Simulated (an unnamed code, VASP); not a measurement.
**MgO: VASP beside the unnamed code**

```
Mg O
1.0
     0.00000    2.10748    2.10748
     2.10748    0.00000    2.10748
     2.10748    2.10748    0.00000
Mg O
1 1
Direct
  0.00000 0.00000 0.00000
  0.50000 0.50000 0.50000
```

Alike in both runs: functional PBEsol; k mesh 10 × 10 × 10; occupations gaussian, width 0.1 eV; no spin polarisation.

The unnamed code relaxed the structure, and its values are those at the end. VASP's run is a single point on that final structure, the one shown.

```csv
,VASP,unnamed code
version,VASP 6.6.1,unnamed code
potentials or method,"VASP PAW PBE potentials, release 64 (Mg, O)","plane-wave PAW, scalar-relativistic"
plane-wave cutoff (eV),520,420
valence electrons in the cell,8,16
```

The unnamed code gave:

- gap on the k mesh at the Fermi level (eV): 4.62
- pressure (GPa): 0.0

Question: Estimate VASP's values.

Answer: gap on the k mesh at the Fermi level (eV): 4.61; pressure (GPa): -0.6.

VASP's potentials were made for PBE, not for PBEsol, and the unnamed code warns of the same on its side. VASP's potentials hold 8 valence electrons a cell and the unnamed code's 16, so a difference there can come from the potentials and not from the codes.

Time and hardware:

- unnamed code: 1.1 s of wall time on 8 threads of an Arm Neoverse V1, started by `dft run input.yaml --threads 8 --pin off --max-ram 18432MiB --backend cpu --events-out ev --progress --plain --runs-dir out`.

Each run was timed once on a shared host, so it is rough. The unnamed code's time covers its whole relaxation, of 4 steps. The unnamed code was a development build. These times show the scale of the cost.
